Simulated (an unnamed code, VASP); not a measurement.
**NbC in VASP and in the unnamed code**

```xyz
2
Lattice="0.0000 2.2136 2.2136 2.2136 0.0000 2.2136 2.2136 2.2136 0.0000" Properties=species:S:1:pos:R:3 pbc="T T T"
Nb    0.0000    0.0000    0.0000
C     2.2136    2.2136    2.2136
```

Alike in both runs: functional LDA; k mesh 14 × 14 × 14; occupations fermi-dirac, width 0.08 eV; no spin polarisation.

The unnamed code relaxed the structure, and its values are those at the end. VASP's run is a single point on that final structure, the one shown.

|  | VASP | unnamed code |
| --- | --- | --- |
| version | VASP 6.6.1 | unnamed code |
| potentials or method | VASP PAW LDA potentials, release 64 (Nb_sv, C) | scalar-relativistic |
| plane-wave cutoff (eV) | 600 | 820 |
| valence electrons in the cell | 17 | 17 |

VASP gave:

```
pressure (GPa) : -0.1
```

Problem. Which values does the unnamed code return?

Solution. Pressure (GPa): 0.0.

LDA's correlation is that of Perdew and Zunger in VASP and of Perdew and Wang (1992) in the unnamed code.

How long it took:

- unnamed code: 10 s of wall time on 2 threads of an Intel Xeon 6975P-C (Granite Rapids), started by `dft run input.yaml --threads 2 --pin off --max-ram 5120MiB --backend cpu --events-out ev --progress --plain --runs-dir out`.

Each time is that of a single run on a shared host, so it is rough. The unnamed code's time covers its whole relaxation, of 5 steps. The unnamed code was a development build.
